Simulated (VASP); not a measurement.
Here is a VASP 6.6.1 calculation.

INCAR

```
SYSTEM = AlP
PREC = Accurate
ENCUT = 500
EDIFF = 1E-6
ISMEAR = 0
SIGMA = 0.01
LREAL = .False.
LASPH = .True.
NELM = 120
ALGO = Normal
ISIF = 2
LWAVE = .False.
LCHARG = .False.
NBANDS = 11
GGA_COMPAT = .False.
```

KPOINTS

```
Automatic mesh
0
Gamma
  4 4 4
  0 0 0
```

File POSCAR:

```
AlP
1.0
    0.0000000000      2.7392572093      2.7392572093
    2.7392572093      0.0000000000      2.7392572093
    2.7392572093      2.7392572093      0.0000000000
Al P
1 1
Direct
    0.0000000000      0.0000000000      0.0000000000
    0.2500000000      0.2500000000      0.2500000000
```

Potentials or basis: VASP PAW LDA potentials, release 64 (Al, P).

The run is started by

```bash
$ cat potpaw_LDA.64/Al/POTCAR potpaw_LDA.64/P/POTCAR > POTCAR
$ mpirun -np 1 vasp_std > vasp.out
```

**Question.** Estimate the pressure.

**Answer.** -1.7 GPa.

**Question.** What does it give for the band gap on the k mesh?

**Answer.** 1.43 eV (least direct gap 3.02 eV).

Caveat: the k points lie up to 0.50 Å⁻¹ apart. A k mesh can miss the band edges.

Cost: the LDA single point behind this (2 atoms in its input) took 2.9 s of wall time on one MPI rank of Intel Xeon Platinum 8259CL (Skylake/Cascade Lake). The host was shared, so the time is rough.
